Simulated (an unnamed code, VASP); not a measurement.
**Ag in VASP and in the unnamed code**

```
Ag
1.0
     0.00000    1.96138    1.87965
     1.96138    0.00000    1.87965
     1.96138    1.96138    0.00000
Ag
1
Direct
  0.00000 0.00000 0.00000
```

Change from the starting cell: strain -0.040 along x and y, -0.080 along z, atoms carried along.

Alike in both runs: task single point; functional r2SCAN; k mesh 20 × 20 × 20; occupations gaussian, width 0.15 eV; no spin polarisation.

|  | VASP | unnamed code |
| --- | --- | --- |
| version | VASP 6.6.1 | unnamed code |
| potentials or method | VASP PAW PBE potentials, release 64 (Ag) | scalar-relativistic, plane waves, PAW |
| plane-wave cutoff (eV) | 520 | 500 |
| valence electrons in the cell | 11 | 19 |

|  | VASP | unnamed code | unnamed code less VASP |
| --- | --- | --- | --- |
| gap on the k mesh at the Fermi level (eV) | none | none | - |
| pressure (GPa) | 31.4 | 30.7 | -0.65 |
| traceless stress, the component that is largest in VASP (GPa) | 1.65 | 1.63 | -0.020 |

VASP's potentials were made for PBE, not for r2SCAN. A gap of «none» marks a metal or a gap that the smearing closes. Both programs put the cell under a high pressure, so it lies far from rest at this level. The functional is the same, so the differences come from potentials, cutoffs and numerics. VASP's potentials hold 11 valence electrons a cell and the unnamed code's 19, so a difference there can come from the potentials and not from the codes.

Time and hardware:

|  | VASP | unnamed code |
| --- | --- | --- |
| wall time | not given | 15 s |
| run on | 1 core | 1 thread |
| processor | Intel Xeon Platinum 8488C (Sapphire Rapids) | Intel Xeon Platinum 8488C (Sapphire Rapids) |
| launch command | `mpirun -np 1 vasp_std > vasp.out` | `dft run input.yaml --threads 1 --pin off --max-ram 2560MiB --backend cpu --events-out ev --progress --plain --runs-dir out` |

Each run was timed once on a host shared with other jobs, which can slow it. A time includes anything else that the run computed. The unnamed code was a development build. These times show the scale of the cost.
